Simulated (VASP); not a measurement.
# OC in VASP: notebook

The runs below take OC through single point, with LDA, RPBE.

All numbers are computed with VASP 6.6.1; they aren't measurements. Logs are shortened: lines on timing, memory, paths and dates and some standing lists are left out, and cuts for length are marked.

## (1) The cell of the first run

The cell holds a molecule in a box, 2 atoms: a = 12.000 Å, b = 12.500 Å, c = 13.000 Å, α = 90.00°, β = 90.00°, γ = 90.00°.

## (2) Single point, LDA

INCAR reads:

```
SYSTEM = CO
PREC     = Accurate       ! precision mode
ENCUT    = 1000           ! plane-wave cutoff, eV
EDIFF    = 1E-6           ! SCF threshold, eV
ISMEAR   = 0              ! smearing method
SIGMA    = 0.01           ! smearing width, eV
LREAL    = .FALSE.        ! projectors in reciprocal space
LASPH    = .TRUE.         ! aspherical terms in the spheres
NELM     = 120            ! most SCF steps
ALGO     = Normal         ! electronic algorithm
ISIF     = 2              ! what is computed and relaxed
LWAVE    = .FALSE.        ! write WAVECAR
LCHARG   = .TRUE.         ! write CHGCAR
GGA      = CA             ! functional
LELF     = .TRUE.         ! ELF
LVHAR    = .TRUE.       
NBANDS   = 12             ! bands
GGA_COMPAT= .FALSE.      
NELMDL   = -8
```

KPOINTS reads:

```
Automatic mesh
0
G
  1 1 1
  0 0 0
```

POSCAR reads:

```
CO
1.0
   12.0000000000      0.0000000000      0.0000000000
    0.0000000000     12.5000000000      0.0000000000
    0.0000000000      0.0000000000     13.0000000000
O C
1 1
Direct
    0.5000000000      0.5000000000      0.5436613300
    0.5000000000      0.5000000000      0.4563386700
```

Potentials or basis: VASP PAW LDA potentials, release 64 (O_h, C_h).

On the command line:

```bash
$ cat potpaw_LDA.64/O_h/POTCAR potpaw_LDA.64/C_h/POTCAR > POTCAR
$ mpirun -np 1 vasp_gam > vasp.out
```

OUTCAR:

```text
SYSTEM = CO
   PREC = Accurate
   ENCUT = 1000
   EDIFF = 1E-6
   ISMEAR = 0
   LREAL = .FALSE.
   LASPH = .TRUE.
   NELM = 120
   ISIF = 2
   GGA = CA
   NELMDL = -8

 ion  position               nearest neighbor table
   1  0.500  0.500  0.544-   2 1.14
   2  0.500  0.500  0.456-   1 1.14

  LATTYP: Found a simple orthorhombic cell.
 ALAT       =    12.0000000000
 B/A-ratio  =     1.0416666667
 C/A-ratio  =     1.0833333333

  Lattice vectors:

 A1 = (  12.0000000000,   0.0000000000,   0.0000000000)
 A2 = (   0.0000000000,  12.5000000000,   0.0000000000)
 A3 = (   0.0000000000,   0.0000000000,  13.0000000000)

Analysis of symmetry for initial positions (statically):
=====================================================================
 Subroutine PRICEL returns:
 Original cell was already a primitive cell.

 Routine SETGRP: Setting up the symmetry group for a
 simple orthorhombic supercell.

 Subroutine GETGRP returns: Found  4 space group operations
 (whereof  4 operations were pure point group operations)
 out of a pool of  8 trial point group operations.

The static configuration has the point symmetry C_2v.

Analysis of symmetry for dynamics (positions and initial velocities):
=====================================================================
 Subroutine PRICEL returns:
 Original cell was already a primitive cell.

 Routine SETGRP: Setting up the symmetry group for a
 simple orthorhombic supercell.

 Subroutine GETGRP returns: Found  4 space group operations
 (whereof  4 operations were pure point group operations)
 out of a pool of  8 trial point group operations.

The dynamic configuration has the point symmetry C_2v.

 Subroutine INISYM returns: Found  4 space group operations
 (whereof  4 operations are pure point group operations),
 and found     1 'primitive' translations

----------------------------------------------------------------------------------------

                                     Primitive cell

  volume of cell :    1950.0000

  direct lattice vectors                    reciprocal lattice vectors
    12.000000000  0.000000000  0.000000000     0.083333333  0.000000000  0.000000000
     0.000000000 12.500000000  0.000000000     0.000000000  0.080000000  0.000000000
     0.000000000  0.000000000 13.000000000     0.000000000  0.000000000  0.076923077

  length of vectors
    12.000000000 12.500000000 13.000000000     0.083333333  0.080000000  0.076923077

  position of ions in fractional coordinates (direct lattice)
     0.500000000  0.500000000  0.543661330
     0.500000000  0.500000000  0.456338670

  ion indices of the primitive-cell ions
   primitive index   ion index
                 1           1
                 2           2

----------------------------------------------------------------------------------------

 KPOINTS: Automatic mesh

Automatic generation of k-mesh.
 Grid dimensions read from file:
 generate k-points for:    1    1    1

 Generating k-lattice:

  Cartesian coordinates                     Fractional coordinates (reciprocal lattice)
     0.083333333  0.000000000  0.000000000     1.000000000  0.000000000  0.000000000
     0.000000000  0.080000000  0.000000000     0.000000000  1.000000000  0.000000000
     0.000000000  0.000000000  0.076923077     0.000000000  0.000000000  1.000000000

  Length of vectors
     0.083333333  0.080000000  0.076923077

  Shift w.r.t. Gamma in fractional coordinates (k-lattice)
     0.000000000  0.000000000  0.000000000

 Subroutine IBZKPT returns following result:
 ===========================================

 Found      1 irreducible k-points:

 Following reciprocal coordinates:
            Coordinates               Weight
  0.000000  0.000000  0.000000      1.000000
   k-points           NKPTS =      1   k-points in BZ     NKDIM =      1   number of bands    NBANDS=     12
   number of dos      NEDOS =    301   number of ions     NIONS =      2
   total plane-waves  NPLWV = ******
   dimension x,y,z NGX =   126 NGY =  140 NGZ =  140
   dimension x,y,z NGXF=   252 NGYF=  280 NGZF=  280
   ions per type =               1   1
   NGX,Y,Z   is equivalent  to a cutoff of  17.46, 18.62, 17.90 a.u.
   NGXF,Y,Z  is equivalent  to a cutoff of  34.91, 37.24, 35.81 a.u.
 SYSTEM =  CO
   PREC   = accura    normal or accurate (medium, high low for compatibility)
   ISTART =      0    job   : 0-new  1-cont  2-samecut
   ICHARG =      2    charge: 1-file 2-atom 10-const
   ISPIN  =      1    spin polarized calculation?
   LNONCOLLINEAR =      F non collinear calculations
   LSORBIT =      F    spin-orbit coupling
   LASPH  =      T    aspherical Exc in radial PAW
   ENCUT  = 1000.0 eV  73.50 Ry    8.57 a.u.  30.94 32.23 33.52*2*pi/ulx,y,z
   NELM   =    120;   NELMIN=  2; NELMDL= -8     # of ELM steps
   EDIFF  = 0.1E-05   stopping-criterion for ELM
   LREAL  =      F    real-space projection
   EDIFFG = 0.1E-04   stopping-criterion for IOM
   NSW    =      0    number of steps for IOM
   IBRION =     -1    ionic relax: 0-MD 1-quasi-New 2-CG
   NFREE  =      0    steps in history (QN), initial steepest desc. (CG)
   ISIF   =      2    stress and relaxation
   ISYM   =      2    0-nonsym 1-usesym 2-fastsym
   POTIM  = 0.5000    time-step for ionic-motion
   TEBEG  =    0.0;   TEEND  =   0.0 temperature during run
   PSTRESS=    0.0 pullay stress
   NELECT =      10.0000    total number of electrons
   NUPDOWN=      -1.0000    fix difference up-down
   EMIN   =  10.00;   EMAX   =-10.00  energy-range for DOS
   EFERMI =   0.00;   METHOD = LEGACY
   ISMEAR =     0;   SIGMA  =   0.01  broadening in eV -4-tet -1-fermi 0-gaus
   EFERMI_NEDOS =   21; number of points for ismear=-14 and -15
   IALGO  =     38    algorithm
   IMIX   =      4    mixing-type and parameters
     AMIX     =   0.40;   BMIX     =  1.00
     AMIX_MAG =   1.60;   BMIX_MAG =  1.00
  volume/ion in A,a.u.               =     975.00      6579.62
  Fermi-wavevector in a.u.,A,eV,Ry     =   0.282312  0.533493  1.084388  0.079700
  Thomas-Fermi vector in A             =   1.132971
   LORBIT       =      0    0 simple, 1 ext, 2 COOP (PROOUT), +10 PAW based schemes
   GGA     = CA    functional components
   LHFCALC =     F    Hartree Fock is set to
   AEXX    =    0.0000 exact exchange contribution
   IVDW    =     0    specifies the selected vdW correction
   LEPSILON=     F    determine dielectric tensor
   LRPA    =     F    only Hartree local field effects (RPA)
 non-spin polarized calculation
 Gauss-broadening in eV      SIGMA  =   0.01
  energy-cutoff  :     1000.00
  volume of cell :     1950.00
 maximum number of plane-waves:     70048
 NGX is ok and might be reduce to   126

 number of electron      10.0000001 magnetization

 Free energy of the ion-electron system (eV)
  ---------------------------------------------------
  ext. energy  EPLUGINS =         0.00000000
  ---------------------------------------------------
  free energy    TOTEN  =       -15.71719456 eV

  energy without entropy =      -15.71719456  energy(sigma->0) =      -15.71719456

 E-fermi :  -8.9991     XC(G=0):  -0.3318

 val. band max:       -9.0461318310   @ k =   0.0000   0.0000   0.0000
 cond. band min:      -2.2295521822   @ k =   0.0000   0.0000   0.0000
 fundamental gap:      6.8165796488
 Fermi energy:        -8.9990872245

 k-point     1 :       0.0000    0.0000    0.0000
  band No.  band energies     occupation
      1     -29.1189      2.00000
      2     -14.0934      2.00000
      3     -11.9704      2.00000
      4     -11.9704      2.00000
      5      -9.0461      2.00000
      6      -2.2296      0.00000
      7      -2.2295      0.00000
      8      -0.1219      0.00000
      9       0.6541      0.00000
     10       0.7804      0.00000
     11       0.8077      0.00000
     12       0.9294      0.00000

------------------------ aborting loop because EDIFF is reached ----------------------------------------

  FORCE on cell =-STRESS in cart. coord.  units (eV):
  Direction    XX          YY          ZZ          XY          YZ          ZX
  --------------------------------------------------------------------------------------
  -------------------------------------------------------------------------------------
  Total       -0.0092263     -0.0093625     -1.0364170      0.0000000      0.0000000      0.0000000
  in kB       -0.0075806     -0.0076925     -0.8515506      0.0000000      0.0000000      0.0000000
  external PRESSURE =      -0.2889412 kB  Pullay stress =       0.0000000 kB

 VOLUME and BASIS-vectors are now :
 -----------------------------------------------------------------------------
  energy-cutoff  :     1000.00
  volume of cell :     1950.00
      direct lattice vectors                 reciprocal lattice vectors
    12.000000000  0.000000000  0.000000000     0.083333333  0.000000000  0.000000000
     0.000000000 12.500000000  0.000000000     0.000000000  0.080000000  0.000000000
     0.000000000  0.000000000 13.000000000     0.000000000  0.000000000  0.076923077

 POSITION                                       TOTAL-FORCE (eV/Angst)
 -----------------------------------------------------------------------------------
      6.00000      6.25000      7.06760         0.000000      0.000000     -0.904133
      6.00000      6.25000      5.93240         0.000000      0.000000      0.904133
 -----------------------------------------------------------------------------------
    total drift:                                0.000000     -0.000000      0.000179

  FREE ENERGIE OF THE ION-ELECTRON SYSTEM (eV)
  ---------------------------------------------------
  free  energy   TOTEN  =       -15.7171945592 eV

  energy  without entropy=      -15.7171945592  energy(sigma->0) =      -15.71719456
```

Run time: 6.8 min. Hardware: 1 thread of AMD EPYC 7R43 (Zen 3), shared host; peak memory 2.2 GiB.

Results:

| Property | Result |
| --- | --- |
| Free energy | -15.7172 eV |
| Largest force | 0.904 eV/Å |
| Gap between the frontier levels | 6.82 eV |

Forces in eV/Å, atoms in the order of the input:
```
O    0.000  0.000 -0.904
C    0.000  0.000  0.904
```

Levels at points of the mesh, in eV from the valence-band top:
```tsv
k point	band 3	band 4	band 5	band 6	band 7	band 8
(0.00, 0.00, 0.00)	-2.92	-2.92	0.00	6.82	6.82	8.92
```

## (3) Single point, RPBE

INCAR reads:

```
SYSTEM = CO
PREC = Accurate
ENCUT = 1000
EDIFF = 1E-6
ISMEAR = 0
SIGMA = 0.01
LREAL = .False.
LASPH = .True.
NELM = 120
ALGO = Normal
ISIF = 2
LWAVE = .False.
LCHARG = .True.
GGA = RP
LELF = .True.
LVHAR = .True.
NBANDS = 12
GGA_COMPAT = .False.
NELMDL = -8
```

KPOINTS reads:

```
Automatic mesh
0
Gamma
  1 1 1
  0 0 0
```

POSCAR is that of step 2.

Potentials or basis: VASP PAW PBE potentials, release 64 (O_h, C_h).

On the command line:

```bash
$ cat potpaw_PBE.64/O_h/POTCAR potpaw_PBE.64/C_h/POTCAR > POTCAR
$ mpirun -np 1 vasp_gam > vasp.out
```

Run time: 5.3 min. Hardware: 1 thread of Intel Xeon Platinum 8488C (Sapphire Rapids), shared host; peak memory 3.2 GiB.

The run converged. Its results:

| Property | Result |
| --- | --- |
| Free energy | -14.6061 eV |
| Largest force | 0.545 eV/Å |
| Gap between the frontier levels | 7.04 eV |

Forces on the atoms (eV/Å):
```
O    0.000  0.000  0.545
C    0.000  0.000 -0.545
```

Levels at points of the mesh, in eV from the valence-band top:
```
           k point  band 2  band 3  band 4  band 5  band 6  band 7  band 8  band 9
(0.00, 0.00, 0.00)   -5.07   -2.68   -2.68    0.00    7.04    7.04    8.74    9.51
```

Caveat: the PAW data sets were made with another functional, which shifts forces and pressure a little.
